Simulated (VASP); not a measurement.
**ZnS: vibrations by perturbation theory with PBE**

The system is ZnS.

```
Zn S
1.0
     3.84407    0.00000    0.00000
    -1.92203    3.32906    0.00000
     0.00000    0.00000    6.30464
Zn S
2 2
Direct
  0.33333 0.66667 0.00027
  0.66667 0.33333 0.50027
  0.33333 0.66667 0.37473
  0.66667 0.33333 0.87473
```

| Quantity | Value |
| --- | --- |
| Program | VASP 6.6.1 |
| Task | vibrations by perturbation theory |
| Functional | PBE |
| Potentials or basis | VASP PAW PBE potentials, release 64 (Zn, S) |
| Cutoff | 520 eV |
| k mesh | 6 × 6 × 4 |
| Occupations | gaussian, width 0.01 eV |
| Spin | no spin polarisation |
| Dipole correction | no |
| Further INCAR settings | ALGO = Normal; EDIFF = 1e-08; IBRION = 8; NSW = 1 |

- Electronic dielectric tensor (diagonal): 6.09, 6.09, 6.02
- Born charges (mean of the diagonal): Zn +2.04; S -2.04 e
- Highest phonon frequency at Γ, LO-TO splitting left out: 323 cm⁻¹

Phonon frequencies in cm⁻¹ (negative: imaginary):
| q point | frequencies |
| --- | --- |
| (0.000, 0.000, 0.000) | -1 -1 0 72 72 188 259 265 265 270 270 323 |

Electronic dielectric tensor:
```
6.09 0.00 0.00
0.00 6.09 0.00
0.00 0.00 6.02
```

Born effective charge tensors (e):
atom 1, Zn
```
2.02 0.00 0.00
0.00 2.02 0.00
0.00 0.00 2.09
```
atom 2, Zn
```
2.02 0.00 0.00
0.00 2.02 0.00
0.00 0.00 2.09
```
atom 3, S
```
-2.02  0.00  0.00
 0.00 -2.02  0.00
 0.00  0.00 -2.09
```
atom 4, S
```
-2.02  0.00  0.00
 0.00 -2.02  0.00
 0.00  0.00 -2.09
```

It took 16 min on 1 thread of Intel(R) Xeon(R) Platinum 8259CL CPU @ 2.50GHz (Skylake/Cascade Lake), with other jobs on the host, peak memory 0.51 GiB.
